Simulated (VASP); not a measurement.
Wanted: the native input for a VASP 6.6.1 run.

| Quantity | Value |
| --- | --- |
| Task | single point |
| Functional | PBEsol |
| Potentials or basis | VASP PAW PBE potentials, release 64 (As, N, Zn) |
| Cutoff | 600 eV |
| k mesh | 4 × 4 × 4 |
| Occupations | gaussian, width 0.05 eV |
| Spin | no spin polarisation |
| Dipole correction | no |
| Further INCAR settings | ALGO = Normal; EDIFF = 1e-06; NBANDS = 31 |

The structure of Zn3AsN lies in POSCAR:

```
Zn3AsN
1.0
    4.1024649996      0.0000000000      0.0000000000
    0.0000000000      4.1024649996      0.0000000000
    0.0000000000      0.0000000000      4.1024649996
As N Zn
1 1 3
Direct
    0.0000000000      0.0000000000      0.0000000000
    0.5000000000      0.5000000000      0.5000000000
    0.5000000000      0.5000000000      0.0000000000
    0.5000000000      0.0000000000      0.5000000000
    0.0000000000      0.5000000000      0.5000000000
```

One way to write it, as run:

INCAR

```
  PREC = Accurate
  ENCUT = 600
  EDIFF = 1E-6
  ISMEAR = 0
  SIGMA = 0.05
  LREAL = False
  LASPH = True
  NELM = 120
  ALGO = Normal
  ISIF = 2
  LWAVE = False
  LCHARG = True
  GGA = PS
  LELF = True
  LVHAR = True
  NBANDS = 31
  GGA_COMPAT = False
```

KPOINTS

```
Automatic mesh
0
Gamma
  4 4 4
```

Potentials or basis: VASP PAW PBE potentials, release 64 (As, N, Zn).

Launch:

```bash
$ cat potpaw_PBE.64/As/POTCAR potpaw_PBE.64/N/POTCAR potpaw_PBE.64/Zn/POTCAR > POTCAR
$ mpirun -np 1 vasp_std > vasp.out
```

Results of the run:

The pressure is 0.6 GPa and the band gap on the k mesh is 0.41 eV (least direct gap 0.71 eV).

Caveat: semilocal functionals underestimate gaps, and a narrow one can read as zero; the PAW data sets were made with another functional, which shifts forces and pressure a little.

Wall time 29 s on 1 thread of Intel(R) Xeon(R) Processor (Emerald Rapids) (shared host), peak memory 0.21 GiB.
